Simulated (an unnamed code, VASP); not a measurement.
**Two plane-wave programs on BaZr2O5**

```xyz
8
Lattice="0.0000 0.0000 4.1271 -4.2177 0.0000 0.0000 2.1089 -6.7288 0.0000" Properties=species:S:1:pos:R:3 pbc="T T T"
Ba    0.0000   -6.7288    2.0636
Zr    0.0000   -2.1144    0.0000
Zr   -2.1089   -4.6144    0.0000
O    -2.1089   -6.7288    0.0000
O     0.0000   -1.8599    2.0636
O    -2.1089   -4.8689    2.0636
O    -2.1089   -2.4074    0.0000
O     0.0000   -4.3214    0.0000
```

Alike in both runs: task single point; functional PBE; k mesh 4 × 4 × 4; occupations gaussian, width 0.1 eV; no spin polarisation.

|  | VASP | unnamed code |
| --- | --- | --- |
| version | VASP 6.6.1 | unnamed code |
| potentials or method | VASP PAW PBE potentials, release 64 (Ba_sv, Zr_sv, O) | scalar-relativistic, plane waves, PAW |
| plane-wave cutoff (eV) | 520 | 420 |
| valence electrons in the cell | 64 | 64 |

|  | VASP | unnamed code | unnamed code less VASP |
| --- | --- | --- | --- |
| gap on the k mesh at the Fermi level (eV) | 2.77 | 2.80 | +0.022 |
| least direct gap on the mesh (eV) | 2.99 | 3.01 | +0.021 |
| pressure (GPa) | 0.8 | 0.0 | -0.80 |
| traceless stress, the component that is largest in VASP (GPa) | -0.22 | -0.03 | +0.192 |
| rms of the force components (eV/Å) | 0.019 | 0.005 | -0.0141 |

Atom by atom the forces differ by 0.020 eV/Å (rms over components). With one functional, cell and mesh, what is left measures potentials, basis and numerics.

Spin-orbit coupling is off throughout.

Time and hardware:

|  | VASP | unnamed code |
| --- | --- | --- |
| wall time | not given | 7 s |
| run on | 1 core | 1 thread |
| processor | Intel Xeon 8259CL | Arm Neoverse V2 |
| launch command | `mpirun -np 1 vasp_std > vasp.out` | `dft run input.yaml --threads 1 --pin off --max-ram 2560MiB --backend cpu --events-out ev --progress --plain --runs-dir out` |

Each time is that of a single run on a shared host, so it is rough. A run may also have computed things that aren't shown. The unnamed code was a development build.
